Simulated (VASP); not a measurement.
# Be24Cl in VASP: a series of runs, part 2 of 2

VASP 6.6.1. Earlier steps stand in the parts before.

### Step 3. Single point, LDA

The input, INCAR:

```
ALGO = Normal ; DIPOL = 0.5 0.5 0.321
EDIFF = 1E-6 ; ENCUT = 520
GGA = CA ; IDIPOL = 3
ISIF = 2 ; ISMEAR = 0
LASPH = True ; LCHARG = True
LDIPOL = True ; LELF = True
LREAL = Auto ; LVACPOTAV = True
LVHAR = True ; LWAVE = False
NBANDS = 46 ; NELM = 60
PREC = Accurate ; SIGMA = 0.1
```

The input, KPOINTS:

```
k-points
0
Gamma
  6 4 1
```

The input, POSCAR:

```
Be24Cl
1.0
    4.4524297778      0.0000000000      0.0000000000
    0.0000000000      7.0331519559      0.0000000000
    0.0000000000      0.0000000000     19.7998741415
Be Cl
24 1
Direct
    0.0000000000      0.3750000000      0.2020214862
    0.0000000000      0.8750000000      0.2020214862
    0.5000000000      0.3750000000      0.2020214862
    0.5000000000      0.8750000000      0.2020214862
    0.2500000000      0.1250000000      0.2344789088
    0.2500000000      0.6250000000      0.2344789088
    0.7500000000      0.1250000000      0.2344789088
    0.7500000000      0.6250000000      0.2344789088
    0.2500000000      0.3750000000      0.2993937541
    0.2500000000      0.8750000000      0.2993937541
    0.7500000000      0.3750000000      0.2993937541
    0.7500000000      0.8750000000      0.2993937541
    0.0000000000      0.1250000000      0.3261495625
    0.0000000000      0.6250000000      0.3261495625
    0.5000000000      0.1250000000      0.3261495625
    0.5000000000      0.6250000000      0.3261495625
    0.0000000000      0.3750000000      0.3969669015
    0.0000000000      0.8750000000      0.3969669015
    0.5000000000      0.3750000000      0.3969669015
    0.5000000000      0.8750000000      0.3969669015
    0.2500000000      0.1250000000      0.4191882273
    0.2500000000      0.6250000000      0.4191882273
    0.7500000000      0.1250000000      0.4191882273
    0.7500000000      0.6250000000      0.4191882273
    0.5000000000      0.2500000000      0.5012533151
```

Potentials or basis: VASP PAW LDA potentials, release 64 (Be, Cl).

The run is started by

```bash
> cat potpaw_LDA.64/Be/POTCAR potpaw_LDA.64/Cl/POTCAR > POTCAR
> mpirun -np 1 vasp_std > vasp.out
```

OUTCAR:

```text
EDIFF = 1E-6
   ENCUT = 520
   GGA = CA
   ISIF = 2
   ISMEAR = 0
   LASPH = True
   LREAL = Auto
   NELM = 60
   PREC = Accurate

 ion  position               nearest neighbor table
   1  0.000  0.375  0.202-   5 2.18   6 2.18   7 2.18   8 2.18   3 2.23   3 2.23  11 2.23   9 2.23

   2  0.000  0.875  0.202-   5 2.18   6 2.18   7 2.18   8 2.18   4 2.23   4 2.23  12 2.23  10 2.23

   3  0.500  0.375  0.202-   5 2.18   6 2.18   7 2.18   8 2.18   1 2.23   1 2.23  11 2.23   9 2.23
[... 39 lines left out ...]
  23  0.750  0.125  0.419-  17 2.13  18 2.13  19 2.13  20 2.13  13 2.15  15 2.15  25 2.16  21 2.23
                            21 2.23
  24  0.750  0.625  0.419-  17 2.13  18 2.13  19 2.13  20 2.13  14 2.15  16 2.15  22 2.23  22 2.23

  25  0.500  0.250  0.501-  21 2.16  23 2.16  19 2.24

  LATTYP: Found a simple orthorhombic cell.
 ALAT       =     4.4524297778
 B/A-ratio  =     1.5796210849
 C/A-ratio  =     4.4469817896

  Lattice vectors:

 A1 = (   4.4524297778,   0.0000000000,   0.0000000000)
 A2 = (   0.0000000000,   7.0331519559,   0.0000000000)
 A3 = (   0.0000000000,   0.0000000000,  19.7998741415)

Analysis of symmetry for initial positions (statically):
=====================================================================
 Subroutine PRICEL returns:
 Original cell was already a primitive cell.

 Routine SETGRP: Setting up the symmetry group for a
 simple orthorhombic supercell.

 Subroutine GETGRP returns: Found  2 space group operations
 (whereof  2 operations were pure point group operations)
 out of a pool of  8 trial point group operations.

The static configuration has the point symmetry C_1h.

Analysis of symmetry for dynamics (positions and initial velocities):
=====================================================================
 Subroutine PRICEL returns:
 Original cell was already a primitive cell.

 Routine SETGRP: Setting up the symmetry group for a
 simple orthorhombic supercell.

 Subroutine GETGRP returns: Found  2 space group operations
 (whereof  2 operations were pure point group operations)
 out of a pool of  8 trial point group operations.

The dynamic configuration has the point symmetry C_1h.

 Subroutine INISYM returns: Found  2 space group operations
 (whereof  2 operations are pure point group operations),
 and found     1 'primitive' translations

----------------------------------------------------------------------------------------

                                     Primitive cell

  volume of cell :     620.0254

  direct lattice vectors                    reciprocal lattice vectors
     4.452429778  0.000000000  0.000000000     0.224596468  0.000000000  0.000000000
     0.000000000  7.033151956  0.000000000     0.000000000  0.142183761  0.000000000
     0.000000000  0.000000000 19.799874141     0.000000000  0.000000000  0.050505372

  length of vectors
     4.452429778  7.033151956 19.799874141     0.224596468  0.142183761  0.050505372

  position of ions in fractional coordinates (direct lattice)
     0.000000000  0.375000000  0.202021486
     0.000000000  0.875000000  0.202021486
[... 89 lines left out ...]
  0.166667  0.500000  0.000000      2.000000
  0.333333  0.500000  0.000000      2.000000
  0.500000  0.500000  0.000000      1.000000
   k-points           NKPTS =     12   k-points in BZ     NKDIM =     12   number of bands    NBANDS=     46
   number of dos      NEDOS =    301   number of ions     NIONS =     25
   total plane-waves  NPLWV = 291600
   dimension x,y,z NGX =    36 NGY =   54 NGZ =  150
   dimension x,y,z NGXF=    72 NGYF=  108 NGZF=  300
   ions per type =              24   1
   NGX,Y,Z   is equivalent  to a cutoff of  13.44, 12.76, 12.59 a.u.
   NGXF,Y,Z  is equivalent  to a cutoff of  26.88, 25.53, 25.19 a.u.
 SYSTEM =  unknown system
   PREC   = accura    normal or accurate (medium, high low for compatibility)
   ISTART =      0    job   : 0-new  1-cont  2-samecut
   ICHARG =      2    charge: 1-file 2-atom 10-const
   ISPIN  =      1    spin polarized calculation?
   LNONCOLLINEAR =      F non collinear calculations
   LSORBIT =      F    spin-orbit coupling
   LASPH  =      T    aspherical Exc in radial PAW
   ENCUT  =  520.0 eV  38.22 Ry    6.18 a.u.   8.28 13.08 36.81*2*pi/ulx,y,z
   NELM   =     60;   NELMIN=  2; NELMDL= -5     # of ELM steps
   EDIFF  = 0.1E-05   stopping-criterion for ELM
   LREAL  =      T    real-space projection
   EDIFFG = 0.1E-04   stopping-criterion for IOM
   NSW    =      0    number of steps for IOM
   IBRION =     -1    ionic relax: 0-MD 1-quasi-New 2-CG
   NFREE  =      0    steps in history (QN), initial steepest desc. (CG)
   ISIF   =      2    stress and relaxation
   ISYM   =      2    0-nonsym 1-usesym 2-fastsym
   POTIM  = 0.5000    time-step for ionic-motion
   TEBEG  =    0.0;   TEEND  =   0.0 temperature during run
   PSTRESS=    0.0 pullay stress
   NELECT =      55.0000    total number of electrons
   NUPDOWN=      -1.0000    fix difference up-down
   EMIN   =  10.00;   EMAX   =-10.00  energy-range for DOS
   EFERMI =   0.00;   METHOD = LEGACY
   ISMEAR =     0;   SIGMA  =   0.10  broadening in eV -4-tet -1-fermi 0-gaus
   EFERMI_NEDOS =   21; number of points for ismear=-14 and -15
   IALGO  =     38    algorithm
   IMIX   =      4    mixing-type and parameters
     AMIX     =   0.40;   BMIX     =  1.00
     AMIX_MAG =   1.60;   BMIX_MAG =  1.00
  volume/ion in A,a.u.               =      24.80       167.37
  Fermi-wavevector in a.u.,A,eV,Ry     =   0.730117  1.379721  7.252872  0.533071
  Thomas-Fermi vector in A             =   1.822008
   LORBIT       =      0    0 simple, 1 ext, 2 COOP (PROOUT), +10 PAW based schemes
   GGA     = CA    functional components
   LHFCALC =     F    Hartree Fock is set to
   AEXX    =    0.0000 exact exchange contribution
   IVDW    =     0    specifies the selected vdW correction
   LEPSILON=     F    determine dielectric tensor
   LRPA    =     F    only Hartree local field effects (RPA)
 non-spin polarized calculation
 Gauss-broadening in eV      SIGMA  =   0.10
  energy-cutoff  :      520.00
  volume of cell :      620.03
 maximum number of plane-waves:     16734
 NGX is ok and might be reduce to    36

 dipolmoment           0.000000      0.000000     -0.011144 electrons x Angstroem

 number of electron      55.0000001 magnetization

 dipolmoment           0.000000      0.000000      0.060400 electrons x Angstroem

 Free energy of the ion-electron system (eV)
  ---------------------------------------------------
  ext. energy  EPLUGINS =         0.00000000
  ---------------------------------------------------
  free energy    TOTEN  =       -96.60761017 eV

  energy without entropy =      -96.58584268  energy(sigma->0) =      -96.59672643

 E-fermi :  -0.9796     XC(G=0):  -4.4463

 val. band max:       -0.9914110232   @ k =   0.0000   0.0000   0.0000
 cond. band min:      -0.9142330346   @ k =   0.1667   0.2500   0.0000
 fundamental gap:      0.0771779886
 Fermi energy:        -0.9795870082

 k-point     1 :       0.0000    0.0000    0.0000
  band No.  band energies     occupation
      1     -17.5655      2.00000
      2     -11.4168      2.00000
      3      -9.4311      2.00000
      4      -9.2902      2.00000
      5      -9.2592      2.00000
      6      -7.6488      2.00000
[... 493 lines left out ...]
     38       3.5345      0.00000
     39       3.6052      0.00000
 [bands above 39 left out]

------------------------ aborting loop because EDIFF is reached ----------------------------------------

  FORCE on cell =-STRESS in cart. coord.  units (eV):
  Direction    XX          YY          ZZ          XY          YZ          ZX
  --------------------------------------------------------------------------------------
  -------------------------------------------------------------------------------------
  Total        2.4362756     -3.6452733     -0.4031250      0.0000000     -2.2540611      0.0000000
  in kB        6.2954604     -9.4195720     -1.0416957      0.0000000     -5.8246088      0.0000000
  external PRESSURE =      -1.3886024 kB  Pullay stress =       0.0000000 kB

 VOLUME and BASIS-vectors are now :
 -----------------------------------------------------------------------------
  energy-cutoff  :      520.00
  volume of cell :      620.03
      direct lattice vectors                 reciprocal lattice vectors
     4.452429778  0.000000000  0.000000000     0.224596468  0.000000000  0.000000000
     0.000000000  7.033151956  0.000000000     0.000000000  0.142183761  0.000000000
     0.000000000  0.000000000 19.799874141     0.000000000  0.000000000  0.050505372

 POSITION                                       TOTAL-FORCE (eV/Angst)
 -----------------------------------------------------------------------------------
      0.00000      2.63743      4.00000         0.000000     -0.059413      0.522148
      0.00000      6.15401      4.00000         0.000000      0.038972      0.551874
      2.22621      2.63743      4.00000         0.000000      0.042584      0.593789
      2.22621      6.15401      4.00000         0.000000     -0.208634      0.537073
      1.11311      0.87914      4.64265        -0.023569      0.072690     -0.647690
      1.11311      4.39572      4.64265        -0.005789      0.040278     -0.725919
[... 17 lines left out ...]
      3.33932      4.39572      8.29987         0.237226      0.106575     -0.083066
      2.22621      1.75829      9.92475         0.000000     -0.949339      0.004891
 -----------------------------------------------------------------------------------
    total drift:                                0.000000      0.003952     -0.002107

  FREE ENERGIE OF THE ION-ELECTRON SYSTEM (eV)
  ---------------------------------------------------
  free  energy   TOTEN  =       -96.6076101673 eV

  energy  without entropy=      -96.5858426830  energy(sigma->0) =      -96.59672643

 vacuum level on the upper side and lower side of the slab         3.846         3.498
```

It took 21 min on 1 thread of Intel Xeon 6975P-C (Granite Rapids), shared host; peak memory 0.57 GiB.

What came out:

* Free energy: -96.6076 eV
* Largest force: 1.017 eV/Å
* Band gap on the k mesh: zero (an odd number of electrons rules out a gap without spin polarisation)

Forces on the atoms (eV/Å):
```
Be   0.000 -0.059  0.522
Be   0.000  0.039  0.552
Be   0.000  0.043  0.594
Be   0.000 -0.209  0.537
Be  -0.024  0.073 -0.648
Be  -0.006  0.040 -0.726
Be   0.024  0.073 -0.648
Be   0.006  0.040 -0.726
Be  -0.157  0.061  0.142
Be  -0.053 -0.076  0.041
Be   0.157  0.061  0.142
Be   0.053 -0.076  0.041
Be   0.000  0.056  0.101
Be   0.000  0.058 -0.095
Be   0.000 -0.038  0.316
Be   0.000  0.190 -0.026
Be   0.000  0.623 -0.804
Be   0.000 -0.171 -0.053
Be   0.000  0.407  0.177
Be   0.000 -0.259 -0.361
Be   0.137 -0.070  0.541
Be  -0.237  0.107 -0.083
Be  -0.137 -0.070  0.541
Be   0.237  0.107 -0.083
Cl   0.000 -0.949  0.005
```

Levels at points of the mesh, in eV from the Fermi level:
| k point | band 23 | band 24 | band 25 | band 26 | band 27 | band 28 | band 29 | band 30 | band 31 | band 32 |
| --- | --- | --- | --- | --- | --- | --- | --- | --- | --- | --- |
| (0.00, 0.00, 0.00) | -2.41 | -2.40 | -1.48 | -1.00 | -0.10 | -0.01 | 0.21 | 0.74 | 1.58 | 1.88 |
| (0.50, 0.00, 0.00) | -1.57 | -1.27 | -0.76 | -0.13 | 0.69 | 0.69 | 1.29 | 1.40 | 1.43 | 1.58 |
| (0.00, 0.50, 0.00) | -2.05 | -1.23 | -1.22 | -1.09 | -1.00 | -0.73 | 0.13 | 0.44 | 1.23 | 2.18 |
| (0.50, 0.50, 0.00) | -1.86 | -1.60 | -0.61 | -0.38 | -0.07 | 0.20 | 0.37 | 0.50 | 0.50 | 1.40 |

The gap in the log of VASP goes by the Fermi energy; the results here count the filled bands.